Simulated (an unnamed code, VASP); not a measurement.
## Al5Ni in VASP and in the unnamed code

```xyz
12
Lattice="0.0000 0.0000 3.9048 -1.9496 -5.9046 0.0000 7.7985 0.0000 0.0000" Properties=species:S:1:pos:R:3 pbc="T T T"
Al    1.9496   -4.0106    0.0000
Al    5.8489   -4.0106    0.0000
Al    0.0000   -1.8940    0.0000
Al    3.8992   -1.8940    0.0000
Al    0.0000   -4.0418    1.9524
Al    3.8992   -4.0418    1.9524
Al    0.0000   -5.9046    0.0000
Al    5.8489    0.0000    0.0000
Al    1.9496   -1.8627    1.9524
Al    5.8489   -1.8627    1.9524
Ni    0.0000    0.0000    1.9524
Ni    3.8992    0.0000    1.9524
```

Alike in both runs: task single point; functional PBE; k mesh 6 × 4 × 4; occupations gaussian, width 0.2 eV; no spin polarisation.

```csv
,VASP,unnamed code
version,VASP 6.6.1,unnamed code
potentials or method,"VASP PAW PBE potentials, release 64 (Al, Ni), cutoff 520 eV","scalar-relativistic, plane waves, PAW"
valence electrons in the cell,50,66
```

```tsv
	VASP	unnamed code	unnamed code less VASP
gap on the k mesh at the Fermi level (eV)	none	none	-
pressure (GPa)	0.2	0.1	-0.08
traceless stress, the component that is largest in VASP (GPa)	0.77	0.78	+0.004
rms of the force components (eV/Å)	0.017	0.015	-0.0021
```

Atom by atom the forces differ by 0.002 eV/Å (rms over components). A gap of «none» marks a metal or a gap that the smearing closes. VASP's potentials hold 50 valence electrons a cell and the unnamed code's 66, so a difference there can come from the potentials and not from the codes.

Run times:

|  | VASP | unnamed code |
| --- | --- | --- |
| wall time | not given | 35 s |
| run on | 1 core | 1 thread |
| processor | Intel Xeon 8259CL | Intel Xeon at 2.5 GHz (Skylake/Cascade Lake) |
| launch command | `mpirun -np 1 vasp_std > vasp.out` | `dft run input.yaml --threads 1 --pin off --max-ram 2560MiB --backend cpu --events-out ev --progress --plain --runs-dir out` |

Each run was timed once on a shared host, so it is rough. A time includes anything else that the run computed. The unnamed code was a development build.
